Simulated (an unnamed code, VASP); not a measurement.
# AlP: VASP beside the unnamed code

```xyz
2
Lattice="0.0000 2.6574 2.7936 2.6574 0.0000 2.7936 2.6574 2.6574 0.0000" Properties=species:S:1:pos:R:3 pbc="T T T"
Al    0.0000    0.0000    0.0000
P     3.9860    3.9860    4.1905
```

Change from the starting cell: strain -0.025 along x and y, +0.025 along z, atoms carried along.

Alike in both runs: task single point; functional PBE; k mesh 8 × 8 × 8; occupations gaussian, width 0.05 eV; no spin polarisation.

|  | VASP | unnamed code |
| --- | --- | --- |
| version | VASP 6.6.1 | unnamed code |
| potentials or method | VASP PAW PBE potentials, release 64 (Al, P), cutoff 500 eV | scalar-relativistic, plane waves, PAW |
| valence electrons in the cell | 8 | 8 |

The unnamed code gave:

```
gap on the k mesh at the Fermi level (eV)                     : 1.34
least direct gap on the mesh (eV)                             : 3.40
pressure (GPa)                                                : 5.2
traceless stress, the component that is largest in VASP (GPa) : -2.30
```

Task: Estimate VASP's values.

Result: gap on the k mesh at the Fermi level (eV): 1.34; least direct gap on the mesh (eV): 3.40; pressure (GPa): 5.1; traceless stress, the component that is largest in VASP (GPa): -2.31.
